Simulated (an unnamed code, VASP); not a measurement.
# Lu in VASP and in the unnamed code

Contents of INCAR:

```
PREC     = Accurate       # precision mode
ENCUT    = 600            # plane-wave cutoff, eV
EDIFF    = 1E-6           # SCF threshold, eV
ISMEAR   = -1             # smearing method
SIGMA    = 0.05           # smearing width, eV
LREAL    = False          # projectors in reciprocal space
LASPH    = True           # aspherical terms in the spheres
NELM     = 100            # most SCF steps
ALGO     = Normal         # electronic algorithm
ISIF     = 3              # what is computed and relaxed
LWAVE    = False          # write WAVECAR
LCHARG   = False          # write CHGCAR
GGA      = PE             # functional
IBRION   = 2              # ionic algorithm
NSW      = 100            # ionic steps
EDIFFG   = -0.005         # ionic threshold
```

The input KPOINTS:

```
regular mesh
0
Gamma
  15 15 15
```

File POSCAR:

```
Lu
1.0
    0.0000000000      2.2812145887      2.2812145887
    2.2812145887      0.0000000000      2.2812145887
    2.2812145887      2.2812145887      0.0000000000
Lu
1
Direct
    0.0000000000      0.0000000000      0.0000000000
```

Input for the unnamed code:

```yaml
crystal:
  lattice:
    - [0.0, 2.2812145887, 2.2812145887]
    - [2.2812145887, 0.0, 2.2812145887]
    - [2.2812145887, 2.2812145887, 0.0]
  atoms:
    - { symbol: Lu, position: [0.0, 0.0, 0.0] }
kpoints:
  mp_grid: { grid: [15, 15, 15] }
scf:
  occupations: { method: fermi_dirac, width: 0.05 }
hamiltonian:
  xc: pbe
  pseudopotentials: { kind: paw }
output:
  forces: true
  stress: true
relax:
  f_tol: 0.005
  max_steps: 80
  cell: {}
```

Alike in both runs: task relaxation of cell and atoms; functional PBE; k mesh 15 × 15 × 15; occupations fermi-dirac, width 0.05 eV; no spin polarisation.

```csv
,VASP,unnamed code
version,VASP 6.6.1,unnamed code
potentials or method,"VASP PAW PBE potentials, release 64 (Lu)","PAW with the unnamed code's default frozen-core files, scalar-relativistic"
plane-wave cutoff (eV),600,420
valence electrons in the cell,25,25
```

VASP gave:

```
relaxed volume (Å³/atom)                                        : 29.06
relaxed length of the cell vector where the two differ most in proportion (Å) : 3.451
```

**Question.** What did the unnamed code give for the same quantities?

**Answer.** Relaxed volume (Å³/atom): 28.94; relaxed length of the cell vector where the two differ most in proportion (Å): 3.446.

Spin-orbit coupling is off throughout. Noted on VASP's run: the volume moved by over 15 %.
